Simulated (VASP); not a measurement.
## LiOsRu3: single point with PBE

The system is LiOsRu3.

```
Li Ru Os
1.0
     3.79396    0.00000    0.00000
     0.00000    3.79396    0.00000
     0.00000    0.00000    3.84151
Li Ru Os
1 3 1
Direct
  0.00000 0.00000 0.00000
  0.50000 0.50000 0.97500
  0.00000 0.50000 0.48500
  0.50000 0.00000 0.48500
  0.50000 0.50000 0.51500
```

```
Program                : VASP 6.6.1
Task                   : single point
Functional             : PBE
Potentials or basis    : VASP PAW PBE potentials, release 64 (Li_sv, Ru_sv, Os_sv_GW)
Cutoff                 : 880 eV
k mesh                 : 6 × 6 × 6
Occupations            : gaussian, width 0.1 eV
Spin                   : no spin polarisation
Dipole correction      : no
Further INCAR settings : ALGO = Normal; EDIFF = 1e-06; NBANDS = 42
```

```yaml
Pressure: 323.7 GPa
Largest_force: 26.847 eV/Å
Band_gap_on_the_k_mesh: zero (an odd number of electrons rules out a gap without spin polarisation)
```

Forces in eV/Å, atoms in the order of the input:
```
Li    0.000   0.000  -0.157
Ru    0.000   0.000  26.847
Ru    0.000   0.000  -3.390
Ru    0.000   0.000  -3.390
Os    0.000   0.000 -19.911
```

Stress tensor (GPa, compression positive):
```
320.47   0.00   0.00
  0.00 320.47   0.00
  0.00   0.00 330.21
```

Levels at points of the mesh, in eV from the Fermi level:
| k point | band 32 | band 33 | band 34 | band 35 | band 36 | band 37 |
| --- | --- | --- | --- | --- | --- | --- |
| (0.00, 0.00, 0.00) | 0.12 | 1.44 | 1.67 | 1.75 | 1.75 | 5.19 |
| (0.50, 0.00, 0.00) | -0.86 | -0.65 | -0.14 | 1.63 | 3.37 | 3.53 |
| (0.50, 0.50, 0.00) | -1.43 | -1.43 | -0.45 | -0.22 | 1.81 | 2.63 |
| (0.00, 0.00, 0.50) | -0.84 | -0.67 | 0.13 | 1.18 | 3.35 | 3.35 |
| (0.50, 0.00, 0.50) | -1.25 | -1.09 | -0.37 | -0.30 | 1.57 | 2.55 |
| (0.50, 0.50, 0.50) | -1.20 | -0.52 | -0.37 | 0.24 | 0.24 | 0.44 |

Run time: 5.1 min on 1 thread of Intel(R) Xeon(R) Platinum 8375C CPU @ 2.90GHz (Ice Lake) (shared host), peak memory 0.36 GiB.

Caveat: atoms lie so close that the PAW spheres overlap strongly, which falsifies energies and pressures; the stress differs along the axes, from 320 to 330 GPa; spin-orbit coupling is left out, which moves the levels of the heavy elements; forces of over 1 eV/Å act on the atoms, so gaps and moduli don't describe the material at rest.
